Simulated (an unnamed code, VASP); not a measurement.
# One calculation of In5GaAs6, two programs

```
In Ga As
1.0
     4.35950    0.00000    0.00000
     0.00000    4.35950    0.00000
     0.00000    0.00000   18.16240
In Ga As
5 1 6
Direct
  0.00000 0.00000 0.65926
  0.50000 0.50000 0.82959
  0.00000 0.00000 0.00000
  0.50000 0.50000 0.17041
  0.00000 0.00000 0.34074
  0.50000 0.50000 0.50000
  0.50000 0.00000 0.91478
  0.00000 0.50000 0.08522
  0.50000 0.00000 0.25561
  0.00000 0.50000 0.42644
  0.50000 0.00000 0.57356
  0.00000 0.50000 0.74439
```

Alike in both runs: functional PBE; k mesh 4 × 4 × 1; occupations gaussian, width 0.1 eV; no spin polarisation.

The unnamed code relaxed the structure, and its values are those at the end. VASP's run is a single point on that final structure, the one shown.

```csv
,VASP,unnamed code
version,VASP 6.6.1,unnamed code
potentials or method,"VASP PAW PBE potentials, release 64 (In_d, Ga_d, As)","scalar-relativistic, plane waves, PAW"
plane-wave cutoff (eV),520,420
valence electrons in the cell,108,168
```

|  | VASP | unnamed code | unnamed code less VASP |
| --- | --- | --- | --- |
| gap on the k mesh at the Fermi level (eV) | none | none | - |
| pressure (GPa) | 0.0 | -0.1 | -0.06 |
| rms of the force components (eV/Å) | 0.006 | 0.008 | +0.0013 |

A gap of «none» marks a metal or a gap that the smearing closes. With one functional, cell and mesh, what is left measures potentials, basis and numerics. VASP's potentials hold 108 valence electrons a cell and the unnamed code's 168, so a difference there can come from the potentials and not from the codes.

The k mesh is coarse, so the values compare programs but aren't converged.

Cost of the runs:

|  | unnamed code | VASP |
| --- | --- | --- |
| wall time | 175 s | not given |
| run on | 1 thread | 1 core |
| processor | Intel Xeon at 2.5 GHz (Skylake/Cascade Lake) | Intel Xeon 8259CL |
| launch command | `dft run input.yaml --threads 1 --pin off --max-ram 2560MiB --backend cpu --events-out ev --progress --plain --runs-dir out` | `mpirun -np 1 vasp_std > vasp.out` |

Each time is that of a single run on a shared host, so it is rough. The unnamed code's time covers its whole relaxation, of 5 steps. The unnamed code was a development build. These times show the scale of the cost.
